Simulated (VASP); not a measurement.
# WS2 (P6_3/mmc) in VASP: notebook

The runs below take WS2 through single point, relaxation of cell and atoms, with PBEsol.

All numbers are computed with VASP 6.6.1; they aren't measurements. Logs are shortened: lines on timing, memory, paths and dates and some standing lists are left out, and cuts for length are marked.

## Step 1: The cell of the first run

The structure is hexagonal, space group P6_3/mmc (No. 194). Conventional cell: a = 3.047 Å, b = 3.047 Å, c = 11.194 Å, α = 90.00°, β = 90.00°, γ = 120.00°. Within 3.1 Å of W (site symmetry -6m2) lie 6 S at 2.36 Å and 6 W at 3.05 Å. Within 3.2 Å of S (site symmetry 3m) lie 3 W at 2.36 Å and 10 S at 3.01 to 3.16 Å.

## Step 2: Single point, PBEsol

The input, INCAR:

```
SYSTEM = WS2
PREC     = Accurate       ! precision mode
ENCUT    = 520            ! plane-wave cutoff, eV
EDIFF    = 1E-7           ! SCF threshold, eV
ISMEAR   = 0              ! smearing method
SIGMA    = 0.02           ! smearing width, eV
LREAL    = .FALSE.        ! projectors in reciprocal space
LASPH    = .TRUE.         ! aspherical terms in the spheres
NELM     = 100            ! most SCF steps
ALGO     = Normal         ! electronic algorithm
ISIF     = 2              ! what is computed and relaxed
LWAVE    = .FALSE.        ! write WAVECAR
LCHARG   = .FALSE.        ! write CHGCAR
GGA      = PS             ! functional
NBANDS   = 35             ! bands
```

The input, KPOINTS:

```
Automatic mesh
0
G
  15 15 4
  0 0 0
```

The input, POSCAR:

```
WS2
1.0
    3.0466476169      0.0000000000      0.0000000000
   -1.5233238084      2.6384742326      0.0000000000
    0.0000000000      0.0000000000     11.1943899812
W S
2 4
Direct
    0.3333333333      0.6666666667      0.2500000000
    0.6666666667      0.3333333333      0.7500000000
    0.3333333333      0.6666666667      0.6088232573
    0.6666666667      0.3333333333      0.1088232573
    0.3333333333      0.6666666667      0.8911767427
    0.6666666667      0.3333333333      0.3911767427
```

Potentials or basis: VASP PAW PBE potentials, release 64 (W_sv, S).

Launch:

```bash
> cat potpaw_PBE.64/W_sv/POTCAR potpaw_PBE.64/S/POTCAR > POTCAR
> mpirun -np 1 vasp_std > vasp.out
```

OUTCAR:

```text
SYSTEM = WS2
   PREC = Accurate
   ENCUT = 520
   EDIFF = 1E-7
   ISMEAR = 0
   LREAL = .FALSE.
   LASPH = .TRUE.
   NELM = 100
   ISIF = 2
   GGA = PS

 ion  position               nearest neighbor table
   1  0.333  0.667  0.250-   4 2.36   6 2.36   4 2.36   6 2.36   4 2.36   6 2.36
   2  0.667  0.333  0.750-   3 2.36   5 2.36   3 2.36   5 2.36   3 2.36   5 2.36
   3  0.333  0.667  0.609-   2 2.36   2 2.36   2 2.36
   4  0.667  0.333  0.109-   1 2.36   1 2.36   1 2.36
   5  0.333  0.667  0.891-   2 2.36   2 2.36   2 2.36
   6  0.667  0.333  0.391-   1 2.36   1 2.36   1 2.36

  LATTYP: Found a hexagonal cell.
 ALAT       =     3.0466476169
 C/A-ratio  =     3.6743304080

  Lattice vectors:

 A1 = (   3.0466476169,   0.0000000000,   0.0000000000)
 A2 = (  -1.5233238084,   2.6384742326,   0.0000000000)
 A3 = (   0.0000000000,   0.0000000000,  11.1943899812)

Analysis of symmetry for initial positions (statically):
=====================================================================
 Subroutine PRICEL returns:
 Original cell was already a primitive cell.

 Routine SETGRP: Setting up the symmetry group for a
 hexagonal supercell.

 Subroutine GETGRP returns: Found 24 space group operations
 (whereof 12 operations were pure point group operations)
 out of a pool of 24 trial point group operations.

The static configuration has the point symmetry D_3d.
 The point group associated with its full space group is D_6h.

Analysis of symmetry for dynamics (positions and initial velocities):
=====================================================================
 Subroutine PRICEL returns:
 Original cell was already a primitive cell.

 Routine SETGRP: Setting up the symmetry group for a
 hexagonal supercell.

 Subroutine GETGRP returns: Found 24 space group operations
 (whereof 12 operations were pure point group operations)
 out of a pool of 24 trial point group operations.

The dynamic configuration has the point symmetry D_3d.
 The point group associated with its full space group is D_6h.

 Subroutine INISYM returns: Found 24 space group operations
 (whereof 12 operations are pure point group operations),
 and found     1 'primitive' translations

----------------------------------------------------------------------------------------

                                     Primitive cell

  volume of cell :      89.9861

  direct lattice vectors                    reciprocal lattice vectors
[... 98 lines left out ...]
   NSW    =      0    number of steps for IOM
   IBRION =     -1    ionic relax: 0-MD 1-quasi-New 2-CG
   NFREE  =      0    steps in history (QN), initial steepest desc. (CG)
   ISIF   =      2    stress and relaxation
   ISYM   =      2    0-nonsym 1-usesym 2-fastsym
   POTIM  = 0.5000    time-step for ionic-motion
   TEBEG  =    0.0;   TEEND  =   0.0 temperature during run
   PSTRESS=    0.0 pullay stress
   NELECT =      52.0000    total number of electrons
   NUPDOWN=      -1.0000    fix difference up-down
   EMIN   =  10.00;   EMAX   =-10.00  energy-range for DOS
   EFERMI =   0.00;   METHOD = LEGACY
   ISMEAR =     0;   SIGMA  =   0.02  broadening in eV -4-tet -1-fermi 0-gaus
   EFERMI_NEDOS =   21; number of points for ismear=-14 and -15
   IALGO  =     38    algorithm
   IMIX   =      4    mixing-type and parameters
     AMIX     =   0.40;   BMIX     =  1.00
     AMIX_MAG =   1.60;   BMIX_MAG =  1.00
  volume/ion in A,a.u.               =      15.00       101.21
  Fermi-wavevector in a.u.,A,eV,Ry     =   1.363591  2.576813 25.298404  1.859380
  Thomas-Fermi vector in A             =   2.489981
   LORBIT       =      0    0 simple, 1 ext, 2 COOP (PROOUT), +10 PAW based schemes
   GGA     = PS    functional components
   LHFCALC =     F    Hartree Fock is set to
   AEXX    =    0.0000 exact exchange contribution
   IVDW    =     0    specifies the selected vdW correction
   LEPSILON=     F    determine dielectric tensor
   LRPA    =     F    only Hartree local field effects (RPA)
 non-spin polarized calculation
 Gauss-broadening in eV      SIGMA  =   0.02
  energy-cutoff  :      520.00
  volume of cell :       89.99
 maximum number of plane-waves:      2453
 NGX is ok and might be reduce to    24
   NGX = 11   NGY = 11   NGZ = 41

 number of electron      51.9999998 magnetization

 Free energy of the ion-electron system (eV)
  ---------------------------------------------------
  ext. energy  EPLUGINS =         0.00000000
  ---------------------------------------------------
  free energy    TOTEN  =       -49.93628247 eV

  energy without entropy =      -49.93628247  energy(sigma->0) =      -49.93628247

 E-fermi :  10.2290     XC(G=0): -12.1567

 val. band max:       10.0070809377   @ k =   0.0000   0.0000   0.0000
 cond. band min:      10.3369500663   @ k =   0.2000   0.1333   0.0000
 fundamental gap:      0.3298691286
 Fermi energy:        10.2289864924

 k-point     1 :       0.0000    0.0000    0.0000
  band No.  band energies     occupation
      1     -64.7408      2.00000
      2     -64.7407      2.00000
      3     -29.1173      2.00000
      4     -29.1169      2.00000
      5     -28.8017      2.00000
      6     -28.8017      2.00000
[... 901 lines left out ...]
     34      15.4165      0.00000
     35      15.4962      0.00000

 [... further k-points ...]

------------------------ aborting loop because EDIFF is reached ----------------------------------------

  FORCE on cell =-STRESS in cart. coord.  units (eV):
  Direction    XX          YY          ZZ          XY          YZ          ZX
  --------------------------------------------------------------------------------------
  -------------------------------------------------------------------------------------
  Total        8.5577798      8.5577798      8.5574826      0.0000000     -0.0000000      0.0000000
  in kB      152.3688439    152.3688439    152.3635528      0.0000000     -0.0000000      0.0000000
  external PRESSURE =     152.3670802 kB  Pullay stress =       0.0000000 kB

 VOLUME and BASIS-vectors are now :
 -----------------------------------------------------------------------------
  energy-cutoff  :      520.00
  volume of cell :       89.99
      direct lattice vectors                 reciprocal lattice vectors
     3.046647617  0.000000000  0.000000000     0.328229623  0.189503461  0.000000000
    -1.523323808  2.638474233  0.000000000     0.000000000  0.379006923  0.000000000
     0.000000000  0.000000000 11.194389981     0.000000000  0.000000000  0.089330459

 POSITION                                       TOTAL-FORCE (eV/Angst)
 -----------------------------------------------------------------------------------
     -0.00000      1.75898      2.79860        -0.000000      0.000000      0.000000
      1.52332      0.87949      8.39579        -0.000000     -0.000000      0.000000
     -0.00000      1.75898      6.81540         0.000000      0.000000     -0.015138
      1.52332      0.87949      1.21821        -0.000000      0.000000     -0.015138
     -0.00000      1.75898      9.97618         0.000000     -0.000000      0.015138
      1.52332      0.87949      4.37899         0.000000     -0.000000      0.015138
 -----------------------------------------------------------------------------------
    total drift:                               -0.000000      0.000000     -0.000000

  FREE ENERGIE OF THE ION-ELECTRON SYSTEM (eV)
  ---------------------------------------------------
  free  energy   TOTEN  =       -49.9362824722 eV

  energy  without entropy=      -49.9362824722  energy(sigma->0) =      -49.93628247
```

OSZICAR:

```text
N       E                     dE             d eps       ncg     rms          rms(c)
DAV:   1     0.519018295452E+03    0.51902E+03   -0.28478E+04  5950   0.153E+03
DAV:   2    -0.176663166437E+02   -0.53668E+03   -0.51716E+03  6393   0.428E+02
DAV:   3    -0.514080727334E+02   -0.33742E+02   -0.33093E+02  6970   0.101E+02
DAV:   4    -0.521953146969E+02   -0.78724E+00   -0.78256E+00  6890   0.158E+01
DAV:   5    -0.522080434402E+02   -0.12729E-01   -0.12720E-01  6874   0.215E+00    0.450E+01
DAV:   6    -0.502863668591E+02    0.19217E+01   -0.55962E+00  6539   0.164E+01    0.194E+01
DAV:   7    -0.500800626172E+02    0.20630E+00   -0.23943E+00  6187   0.755E+00    0.651E+00
DAV:   8    -0.499399133563E+02    0.14015E+00   -0.45808E-01  6355   0.448E+00    0.271E+00
DAV:   9    -0.499407117457E+02   -0.79839E-03   -0.52567E-02  6756   0.113E+00    0.149E+00
DAV:  10    -0.499367269893E+02    0.39848E-02   -0.30371E-02  6733   0.114E+00    0.568E-01
DAV:  11    -0.499362769298E+02    0.45006E-03   -0.30518E-03  6267   0.354E-01    0.859E-02
DAV:  12    -0.499362793024E+02   -0.23726E-05   -0.10792E-04  6552   0.695E-02    0.938E-02
DAV:  13    -0.499362912507E+02   -0.11948E-04   -0.19286E-05  6542   0.286E-02    0.640E-02
DAV:  14    -0.499362825038E+02    0.87469E-05   -0.22006E-05  6611   0.312E-02    0.177E-02
DAV:  15    -0.499362824470E+02    0.56796E-07   -0.25024E-06  6676   0.879E-03    0.927E-03
DAV:  16    -0.499362824722E+02   -0.25246E-07   -0.13231E-07  3645   0.207E-03
   1 F= -.49936282E+02 E0= -.49936282E+02  d E =-.333807E-16
```

stdout:

```text
POSCAR found type information on POSCAR W S
 POSCAR found :  2 types and       6 ions
 scaLAPACK will be used
 -----------------------------------------------------------------------------
|                                                                             |
|                                                                             |
|     You enforced a specific xc type in the INCAR file but a different       |
|     I HOPE YOU KNOW WHAT YOU ARE DOING!                                     |
|                                                                             |
 -----------------------------------------------------------------------------

 LDA part: xc-table for (Slater+PW92), standard interpolation
 POSCAR, INCAR and KPOINTS ok, starting setup
 FFT: planning ... GRIDC
 FFT: planning ... GRID_SOFT
 FFT: planning ... GRID
 WAVECAR not read
 entering main loop
```

It took 5.4 min on 1 thread of Oxide Virtual Turin-like, shared host; peak memory 0.3 GiB.

Results:

| Item | Value |
| --- | --- |
| Free energy | -49.9363 eV |
| Pressure | 15.2 GPa |
| Largest force | 0.015 eV/Å |
| Band gap on the k mesh | 0.33 eV (least direct gap 1.55 eV) |

Forces in eV/Å, atoms in the order of the input:
```
W    0.000  0.000  0.000
W    0.000  0.000  0.000
S    0.000  0.000 -0.015
S    0.000  0.000 -0.015
S    0.000  0.000  0.015
S    0.000  0.000  0.015
```

Levels at points of the mesh, in eV from the valence-band top:
```
           k point  band 24  band 25  band 26  band 27  band 28  band 29
(0.00, 0.00, 0.00)    -2.10    -0.93     0.00     1.94     1.94     2.15
(0.00, 0.00, 0.50)    -2.43    -0.26    -0.26     2.05     2.05     2.05
```

Caveat: the cell stands under pressure; the PAW data sets were made with another functional, which shifts forces and pressure a little; spin-orbit coupling is left out, which moves the levels of the heavy elements. A k mesh can miss the band edges.

## Step 3: Relaxation of cell and atoms, PBEsol, target pressure 60 GPa, at which the enthalpy is minimised

This run uses another cell than the first one, of 12.76 Å³/atom.

The input, INCAR:

```
SYSTEM = WS2
PREC = Accurate
ENCUT = 600
EDIFF = 1E-7
ISMEAR = 0
SIGMA = 0.1
LREAL = .False.
LASPH = .True.
NELM = 60
ALGO = Fast
ISIF = 3
LWAVE = .False.
LCHARG = .False.
GGA = PS
IBRION = 2
NSW = 70
EDIFFG = -0.008
PSTRESS = 600.0
```

The input, KPOINTS:

```
regular mesh
0
Gamma
  15 15 4
  0 0 0
```

The input, POSCAR:

```
WS2
1.0
    2.8961943779      0.0000000000      0.0000000000
   -1.4480971889      2.5081779055      0.0000000000
    0.0000000000      0.0000000000     10.5371570277
W S
2 4
Direct
    0.3333333333      0.6666666667      0.2500000000
    0.6666666667      0.3333333333      0.7500000000
    0.3333333333      0.6666666667      0.6032435340
    0.6666666667      0.3333333333      0.1032435340
    0.3333333333      0.6666666667      0.8967564660
    0.6666666667      0.3333333333      0.3967564660
```

Potentials or basis: VASP PAW PBE potentials, release 64 (W_sv, S).

Launch:

```bash
> cat potpaw_PBE.64/W_sv/POTCAR potpaw_PBE.64/S/POTCAR > POTCAR
> mpirun -np 1 vasp_std > vasp.out
```

Run time: 54 min. Hardware: 1 thread of Oxide Virtual Turin-like, shared host; peak memory 0.33 GiB.

Results (log left out):

```
Free energy                                                : -46.5467 eV
Relaxed volume                                             : 12.36 Å³/atom
Relaxed cell                                               : a = 2.866 Å, b = 2.866 Å, c = 10.425 Å, α = 90.00°, β = 90.00°, γ = 120.00°
Space group after relaxing (to 0.1 Å)                      : P6_3/mmc (No. 194)
Energy change on relaxing (the run minimises the enthalpy) : +108.2 meV/atom
Ionic steps                                                : 12
Pressure after relaxing                                    : 60.0 GPa
Largest force after relaxing                               : 0.005 eV/Å
Band gap on the k mesh                                     : zero (bands 26 and 27 overlap by 1.20 eV)
```

Forces on the atoms (eV/Å):
```
W    0.000  0.000  0.000
W    0.000  0.000  0.000
S    0.000  0.000 -0.005
S    0.000  0.000 -0.005
S    0.000  0.000  0.005
S    0.000  0.000  0.005
```

Step by step:
```csv
step,energy change (eV),largest force (eV/Å),pressure (GPa),volume (Å³)
1,0.0000,1.6933,59.90,76.54
2,-0.0411,1.0066,45.27,76.45
3,-0.1456,0.0681,51.02,76.49
4,1.7145,0.0682,71.95,71.57
5,0.6689,0.0835,60.48,74.12
6,0.6558,0.0335,60.20,74.13
7,0.6553,0.0260,60.17,74.14
8,0.6554,0.0273,60.17,74.14
9,0.6253,0.0195,59.57,74.22
10,0.6446,0.0103,59.96,74.16
11,0.6442,0.0098,59.95,74.17
12,0.6493,0.0050,59.98,74.15
```

Final structure:
```xyz
6
Lattice="2.8658 0.0000 0.0000 -1.4329 2.4819 0.0000 0.0000 0.0000 10.4254" Properties=species:S:1:pos:R:3 pbc="T T T"
W     0.0000    1.6546    2.6063
W     1.4329    0.8273    7.8190
S     0.0000    1.6546    6.2173
S     1.4329    0.8273    1.0046
S     0.0000    1.6546    9.4208
S     1.4329    0.8273    4.2081
```

Levels at points of the mesh, in eV from the Fermi level:
| k point | band 24 | band 25 | band 26 | band 27 | band 28 | band 29 |
| --- | --- | --- | --- | --- | --- | --- |
| (0.00, 0.00, 0.00) | -1.82 | 0.21 | 0.63 | 1.69 | 1.69 | 2.52 |
| (0.00, 0.00, 0.50) | -2.10 | 0.51 | 0.51 | 2.14 | 2.14 | 2.14 |

Caveat: the cell is relaxed towards a set pressure, so the run minimises the enthalpy, not the energy; the PAW data sets were made with another functional, which shifts forces and pressure a little; spin-orbit coupling is left out, which moves the levels of the heavy elements.
